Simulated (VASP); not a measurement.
Here is a VASP 6.6.1 calculation.

Contents of INCAR:

```
  PREC = Accurate
  ENCUT = 520
  EDIFF = 1E-6
  ISMEAR = -1
  SIGMA = 0.05
  LREAL = F
  LASPH = T
  NELM = 60
  ALGO = Normal
  ISIF = 2
  LWAVE = F
  LCHARG = F
  GGA = PE
  NBANDS = 9
```

The input KPOINTS:

```
Automatic mesh
0
Gamma
  18 18 18
```

Contents of POSCAR:

```
Se
1.0
   -1.5133626839      1.5133626839      1.5133626839
    1.5133626839     -1.5133626839      1.5133626839
    1.5133626839      1.5133626839     -1.5133626839
Se
1
Direct
    0.0000000000      0.0000000000      0.0000000000
```

Potentials or basis: VASP PAW PBE potentials, release 64 (Se).

Run with:

```console
$ cat potpaw_PBE.64/Se/POTCAR > POTCAR
$ mpirun -np 1 vasp_std > vasp.out
```

(1) What does it give for the band gap on the k mesh?

(2) Predict the pressure.

Answers

(1) zero (bands 3 and 4 overlap by 10.88 eV).

(2) 66.6 GPa.

Caveat: the cell stands under pressure.

Timing: the PBE single point behind this took 7.3 s on one MPI rank of Intel Xeon 8481C. The host was shared with other jobs, which can slow a run.
